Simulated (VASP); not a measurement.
# Sb7S (P-6m2) in VASP: notebook

The runs below take Sb7S through single point, with PBE.

Program: VASP 6.6.1. These are calculated values, not measurements. Logs are shortened: lines on timing, memory, paths and dates and some standing lists are left out, and cuts for length are marked.

## (1) The cell of the first run

Symmetry: P-6m2, No. 187, hexagonal system. Conventional cell: a = 6.671 Å, b = 6.671 Å, c = 5.446 Å, α = 90.00°, β = 90.00°, γ = 120.00°. Within 4.1 Å of Sb (site symmetry mm2) lie 10 Sb at 3.08 to 3.59 Å and 2 S at 3.34 Å. Sb (site symmetry mm2) has 10 Sb at 3.19 to 3.48 Å and 2 S at 3.39 Å within 4.2 Å. Within 4.4 Å of Sb (site symmetry -6m2) lie 12 Sb at 3.34 to 3.42 Å. S (site symmetry -6m2) has 12 Sb at 3.34 to 3.39 Å within 4.4 Å.

The cell was generated, and may not be a known phase.

## (2) Single point, PBE

INCAR

```
  ALGO = Normal
  EDIFF = 1E-6
  ENCUT = 500
  GGA = PE
  GGA_COMPAT = F
  ISIF = 2
  ISMEAR = 0
  LASPH = T
  LCHARG = T
  LELF = T
  LREAL = F
  LVHAR = T
  LWAVE = F
  NBANDS = 30
  NELM = 120
  PREC = Accurate
  SIGMA = 0.2
```

KPOINTS

```
k-points
0
Gamma
  3 3 3
```

POSCAR

```
Sb7S
1.0
    6.6712392098     -0.0000000026      0.0000000000
   -3.3356196026      5.7774626317      0.0000000000
    0.0000000000      0.0000000000      5.4460772637
Sb S
7 1
Direct
    0.4874639207     -0.0250721587      0.5000000000
    1.0250721587      0.5125360793      0.5000000000
    0.4874639207      0.5125360793      0.5000000000
    0.1741258324      0.8258741676      0.0000000000
    0.6517483353      0.8258741676      0.0000000000
    0.1741258324      0.3482516647      0.0000000000
    0.6666666667      0.3333333333      0.0000000000
    0.0000000000      0.0000000000      0.5000000000
```

Potentials or basis: VASP PAW PBE potentials, release 64 (Sb, S).

Launch:

```bash
$ cat potpaw_PBE.64/Sb/POTCAR potpaw_PBE.64/S/POTCAR > POTCAR
$ mpirun -np 1 vasp_std > vasp.out
```

OUTCAR:

```text
EDIFF = 1E-6
   ENCUT = 500
   GGA = PE
   ISIF = 2
   ISMEAR = 0
   LASPH = T
   LREAL = F
   NELM = 120
   PREC = Accurate

 ion  position               nearest neighbor table
   1  0.487  0.975  0.500-   3 3.08   2 3.08   5 3.27   5 3.27   4 3.27   4 3.27   7 3.42   7 3.42
                             3 3.59   2 3.59
   2  0.025  0.513  0.500-   3 3.08   1 3.08   6 3.27   6 3.27   4 3.27   4 3.27   7 3.42   7 3.42
                             3 3.59   1 3.59
   3  0.487  0.513  0.500-   1 3.08   2 3.08   5 3.27   5 3.27   6 3.27   6 3.27   7 3.42   7 3.42
                             1 3.59   2 3.59
   4  0.174  0.826  0.000-   6 3.19   5 3.19   2 3.27   2 3.27   1 3.27   1 3.27   7 3.34   7 3.34
                             6 3.48   5 3.48
   5  0.652  0.826  0.000-   4 3.19   6 3.19   1 3.27   1 3.27   3 3.27   3 3.27   7 3.34   7 3.34
                             4 3.48   6 3.48
   6  0.174  0.348  0.000-   4 3.19   5 3.19   2 3.27   2 3.27   3 3.27   3 3.27   7 3.34   7 3.34
                             4 3.48   5 3.48
   7  0.667  0.333  0.000-   5 3.34   5 3.34   6 3.34   6 3.34   4 3.34   4 3.34   3 3.42   3 3.42
                             1 3.42   1 3.42   2 3.42   2 3.42
   8  0.000  0.000  0.500-

  LATTYP: Found a hexagonal cell.
 ALAT       =     6.6712392098
 C/A-ratio  =     0.8163516691

  Lattice vectors:

 A1 = (   6.6712392098,  -0.0000000026,   0.0000000000)
 A2 = (  -3.3356196026,   5.7774626317,   0.0000000000)
 A3 = (   0.0000000000,   0.0000000000,   5.4460772637)

Analysis of symmetry for initial positions (statically):
=====================================================================
 Subroutine PRICEL returns:
 Original cell was already a primitive cell.

 Routine SETGRP: Setting up the symmetry group for a
 hexagonal supercell.

 Subroutine GETGRP returns: Found 12 space group operations
 (whereof 12 operations were pure point group operations)
 out of a pool of 24 trial point group operations.

The static configuration has the point symmetry D_3h.

Analysis of symmetry for dynamics (positions and initial velocities):
=====================================================================
 Subroutine PRICEL returns:
 Original cell was already a primitive cell.

 Routine SETGRP: Setting up the symmetry group for a
 hexagonal supercell.

 Subroutine GETGRP returns: Found 12 space group operations
 (whereof 12 operations were pure point group operations)
 out of a pool of 24 trial point group operations.

The dynamic configuration has the point symmetry D_3h.

 Subroutine INISYM returns: Found 12 space group operations
 (whereof 12 operations are pure point group operations),
 and found     1 'primitive' translations

----------------------------------------------------------------------------------------

                                     Primitive cell

  volume of cell :     209.9073

  direct lattice vectors                    reciprocal lattice vectors
     6.671239210 -0.000000003  0.000000000     0.149897188  0.086543182  0.000000000
    -3.335619603  5.777462632  0.000000000     0.000000000  0.173086364  0.000000000
     0.000000000  0.000000000  5.446077264     0.000000000  0.000000000  0.183618401

  length of vectors
     6.671239210  6.671239210  5.446077264     0.173086364  0.173086364  0.183618401

  position of ions in fractional coordinates (direct lattice)
     0.487463921  0.974927841  0.500000000
     0.025072159  0.512536079  0.500000000
     0.487463921  0.512536079  0.500000000
     0.174125832  0.825874168  0.000000000
     0.651748335  0.825874168  0.000000000
     0.174125832  0.348251665  0.000000000
     0.666666667  0.333333333  0.000000000
     0.000000000  0.000000000  0.500000000

  ion indices of the primitive-cell ions
   primitive index   ion index
                 1           1
                 2           2
                 3           3
                 4           4
                 5           5
                 6           6
                 7           7
                 8           8

----------------------------------------------------------------------------------------

 KPOINTS: k-points

Automatic generation of k-mesh.
 Grid dimensions read from file:
 generate k-points for:    3    3    3

 Generating k-lattice:

  Cartesian coordinates                     Fractional coordinates (reciprocal lattice)
     0.049965729  0.028847727  0.000000000     0.333333333 -0.000000000  0.000000000
     0.000000000  0.057695455  0.000000000    -0.000000000  0.333333333  0.000000000
     0.000000000  0.000000000  0.061206134     0.000000000  0.000000000  0.333333333

  Length of vectors
     0.057695455  0.057695455  0.061206134

  Shift w.r.t. Gamma in fractional coordinates (k-lattice)
     0.000000000  0.000000000  0.000000000

 Subroutine IBZKPT returns following result:
 ===========================================

 Found      6 irreducible k-points:

 Following reciprocal coordinates:
            Coordinates               Weight
  0.000000  0.000000  0.000000      1.000000
  0.333333  0.000000  0.000000      6.000000
  0.333333  0.333333  0.000000      2.000000
  0.000000  0.000000  0.333333      2.000000
  0.333333  0.000000  0.333333     12.000000
  0.333333  0.333333  0.333333      4.000000
   k-points           NKPTS =      6   k-points in BZ     NKDIM =      6   number of bands    NBANDS=     30
   number of dos      NEDOS =    301   number of ions     NIONS =      8
   total plane-waves  NPLWV = 100000
   dimension x,y,z NGX =    50 NGY =   50 NGZ =   40
   dimension x,y,z NGXF=   100 NGYF=  100 NGZF=   80
   ions per type =               7   1
   NGX,Y,Z   is equivalent  to a cutoff of  12.46, 12.46, 12.21 a.u.
   NGXF,Y,Z  is equivalent  to a cutoff of  24.92, 24.92, 24.42 a.u.
 SYSTEM =  unknown system
   PREC   = accura    normal or accurate (medium, high low for compatibility)
   ISTART =      0    job   : 0-new  1-cont  2-samecut
   ICHARG =      2    charge: 1-file 2-atom 10-const
   ISPIN  =      1    spin polarized calculation?
   LNONCOLLINEAR =      F non collinear calculations
   LSORBIT =      F    spin-orbit coupling
   LASPH  =      T    aspherical Exc in radial PAW
   ENCUT  =  500.0 eV  36.75 Ry    6.06 a.u.  12.16 12.16  9.93*2*pi/ulx,y,z
   NELM   =    120;   NELMIN=  2; NELMDL= -5     # of ELM steps
   EDIFF  = 0.1E-05   stopping-criterion for ELM
   LREAL  =      F    real-space projection
   EDIFFG = 0.1E-04   stopping-criterion for IOM
   NSW    =      0    number of steps for IOM
   IBRION =     -1    ionic relax: 0-MD 1-quasi-New 2-CG
   NFREE  =      0    steps in history (QN), initial steepest desc. (CG)
   ISIF   =      2    stress and relaxation
   ISYM   =      2    0-nonsym 1-usesym 2-fastsym
   POTIM  = 0.5000    time-step for ionic-motion
   TEBEG  =    0.0;   TEEND  =   0.0 temperature during run
   PSTRESS=    0.0 pullay stress
   NELECT =      41.0000    total number of electrons
   NUPDOWN=      -1.0000    fix difference up-down
   EMIN   =  10.00;   EMAX   =-10.00  energy-range for DOS
   EFERMI =   0.00;   METHOD = LEGACY
   ISMEAR =     0;   SIGMA  =   0.20  broadening in eV -4-tet -1-fermi 0-gaus
   EFERMI_NEDOS =   21; number of points for ismear=-14 and -15
   IALGO  =     38    algorithm
   IMIX   =      4    mixing-type and parameters
     AMIX     =   0.40;   BMIX     =  1.00
     AMIX_MAG =   1.60;   BMIX_MAG =  1.00
  volume/ion in A,a.u.               =      26.24       177.07
  Fermi-wavevector in a.u.,A,eV,Ry     =   0.949862  1.794978 12.275679  0.902237
  Thomas-Fermi vector in A             =   2.078184
   LORBIT       =      0    0 simple, 1 ext, 2 COOP (PROOUT), +10 PAW based schemes
   GGA     = PE    functional components
   LHFCALC =     F    Hartree Fock is set to
   AEXX    =    0.0000 exact exchange contribution
   IVDW    =     0    specifies the selected vdW correction
   LEPSILON=     F    determine dielectric tensor
   LRPA    =     F    only Hartree local field effects (RPA)
 non-spin polarized calculation
 Gauss-broadening in eV      SIGMA  =   0.20
  energy-cutoff  :      500.00
  volume of cell :      209.91
 maximum number of plane-waves:      5367
 NGX is ok and might be reduce to    50

 number of electron      40.9999998 magnetization

 Free energy of the ion-electron system (eV)
  ---------------------------------------------------
  ext. energy  EPLUGINS =         0.00000000
  ---------------------------------------------------
  free energy    TOTEN  =       -30.84875621 eV

  energy without entropy =      -30.77302828  energy(sigma->0) =      -30.81089224

 E-fermi :   8.0916     XC(G=0): -10.1454

 val. band max:        8.0520789735   @ k =   0.3333   0.0000   0.0000
 cond. band min:       8.0996383969   @ k =   0.3333   0.0000   0.0000
 fundamental gap:      0.0475594234
 Fermi energy:         8.0915546566

 k-point     1 :       0.0000    0.0000    0.0000
  band No.  band energies     occupation
      1      -5.2191      2.00000
      2      -3.2789      2.00000
      3      -1.4958      2.00000
      4      -1.4958      2.00000
      5      -1.1681      2.00000
      6      -0.6458      2.00000
[... 22 lines left out ...]
     29      12.1344      0.00000
     30      12.5753      0.00000

 k-point     2 :       0.3333    0.0000    0.0000
  band No.  band energies     occupation
      1      -4.8034      2.00000
      2      -3.6953      2.00000
      3      -2.5509      2.00000
      4      -1.7512      2.00000
      5      -0.8870      2.00000
      6      -0.3320      2.00000
[... 22 lines left out ...]
     29      10.9362      0.00000
     30      11.9630      0.00000

 k-point     3 :       0.3333    0.3333    0.0000
  band No.  band energies     occupation
      1      -4.2309      2.00000
      2      -4.1246      2.00000
      3      -3.2304      2.00000
      4      -1.6988      2.00000
      5      -0.3866      2.00000
      6      -0.0550      2.00000
[... 22 lines left out ...]
     29      10.7955      0.00000
     30      11.0401      0.00000

 k-point     4 :       0.0000    0.0000    0.3333
  band No.  band energies     occupation
      1      -4.7471      2.00000
      2      -3.4612      2.00000
      3      -2.4025      2.00000
      4      -1.0143      2.00000
      5      -1.0143      2.00000
      6      -0.4391      2.00000
[... 22 lines left out ...]
     29      11.8811      0.00000
     30      11.8811      0.00000

 k-point     5 :       0.3333    0.0000    0.3333
  band No.  band energies     occupation
      1      -4.3821      2.00000
      2      -3.4629      2.00000
      3      -2.4886      2.00000
      4      -1.9714      2.00000
      5      -1.2470      2.00000
      6      -0.8356      2.00000
[... 22 lines left out ...]
     29      11.0632      0.00000
     30      11.1289      0.00000

 k-point     6 :       0.3333    0.3333    0.3333
  band No.  band energies     occupation
      1      -4.0391      2.00000
      2      -3.5720      2.00000
      3      -2.7039      2.00000
      4      -1.9638      2.00000
      5      -1.7751      2.00000
      6      -1.1249      2.00000
[... 22 lines left out ...]
     29      10.2708      0.00000
     30      10.6001      0.00000

------------------------ aborting loop because EDIFF is reached ----------------------------------------

  FORCE on cell =-STRESS in cart. coord.  units (eV):
  Direction    XX          YY          ZZ          XY          YZ          ZX
  --------------------------------------------------------------------------------------
  -------------------------------------------------------------------------------------
  Total        0.7775384      0.7775384      0.4138224      0.0000000      0.0000000      0.0000000
  in kB        5.9347848      5.9347848      3.1586184      0.0000000      0.0000000      0.0000000
  external PRESSURE =       5.0093960 kB  Pullay stress =       0.0000000 kB

 VOLUME and BASIS-vectors are now :
 -----------------------------------------------------------------------------
  energy-cutoff  :      500.00
  volume of cell :      209.91
      direct lattice vectors                 reciprocal lattice vectors
     6.671239210 -0.000000003  0.000000000     0.149897188  0.086543182  0.000000000
    -3.335619603  5.777462632  0.000000000     0.000000000  0.173086364  0.000000000
     0.000000000  0.000000000  5.446077264     0.000000000  0.000000000  0.183618401

 POSITION                                       TOTAL-FORCE (eV/Angst)
 -----------------------------------------------------------------------------------
      0.00000      5.63261      2.72304         0.000000      0.014439      0.000000
     -1.54236      2.96116      2.72304        -0.012504     -0.007219      0.000000
      1.54236      2.96116      2.72304         0.012504     -0.007219      0.000000
     -1.59317      4.77146      0.00000        -0.032301      0.018649     -0.000000
      1.59317      4.77146      0.00000         0.032301      0.018649     -0.000000
      0.00000      2.01201      0.00000        -0.000000     -0.037297      0.000000
      3.33562      1.92582      0.00000         0.000000      0.000000     -0.000000
      0.00000      0.00000      2.72304         0.000000      0.000000     -0.000000
 -----------------------------------------------------------------------------------
    total drift:                               -0.000000      0.000000     -0.000000

  FREE ENERGIE OF THE ION-ELECTRON SYSTEM (eV)
  ---------------------------------------------------
  free  energy   TOTEN  =       -30.8487562125 eV

  energy  without entropy=      -30.7730282751  energy(sigma->0) =      -30.81089224
```

Run time: 62 s. Hardware: 1 thread of Intel Xeon 8481C, shared host; peak memory 0.3 GiB.

Results:

```yaml
Free_energy: -30.8488 eV
Pressure: 0.5 GPa
Largest_force: 0.037 eV/Å
Band_gap_on_the_k_mesh: zero (an odd number of electrons rules out a gap without spin polarisation)
```

Forces in eV/Å, atoms in the order of the input:
```
Sb   0.000  0.014  0.000
Sb  -0.013 -0.007  0.000
Sb   0.013 -0.007  0.000
Sb  -0.032  0.019  0.000
Sb   0.032  0.019  0.000
Sb   0.000 -0.037  0.000
Sb   0.000  0.000  0.000
S    0.000  0.000  0.000
```

Caveat: the k points lie up to 0.38 Å⁻¹ apart, too coarse for converged energies and pressures of a metal; spin-orbit coupling is left out, which moves the levels of the heavy elements; an odd number of electrons without spin polarisation forces a metal; a magnetic or distorted state may lie lower.

[end of part 1 of 2]

The gap in the log of VASP goes by the Fermi energy; the results here count the filled bands.